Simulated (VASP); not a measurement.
**Ta3Os: single point with LDA**

Ta3Os:

```
CELL_PARAMETERS angstrom
4.79017 0.00000 0.00000
0.00000 4.79017 0.00000
0.00000 0.00000 4.79017
ATOMIC_POSITIONS crystal
Os 0.00000 0.00000 0.00000
Ta 0.50000 0.00000 0.00000
Ta 0.00000 0.00000 0.50000
Ta 0.00000 0.50000 0.00000
```

```yaml
Program: VASP 6.6.1
Task: single point
Functional: LDA
Potentials_or_basis: VASP PAW LDA potentials, release 64 (Os, Ta_pv)
Cutoff: 600 eV
k_mesh: 5 × 5 × 5
Occupations: fermi-dirac, width 0.05 eV
Spin: no spin polarisation
```

```
Pressure               : 1.0 GPa
Band gap on the k mesh : zero (an odd number of electrons rules out a gap without spin polarisation)
```

Levels at points of the mesh, in eV from the Fermi level:
```csv
k point,band 18,band 19,band 20,band 21,band 22,band 23
"(0.00, 0.00, 0.00)",-1.59,1.12,1.12,1.12,1.68,1.68
```

Run time: 41 s on 1 thread of Intel(R) Xeon(R) Processor (Emerald Rapids), on a shared host, peak memory 0.21 GiB.

Caveat: spin-orbit coupling is left out, which moves the levels of the heavy elements.
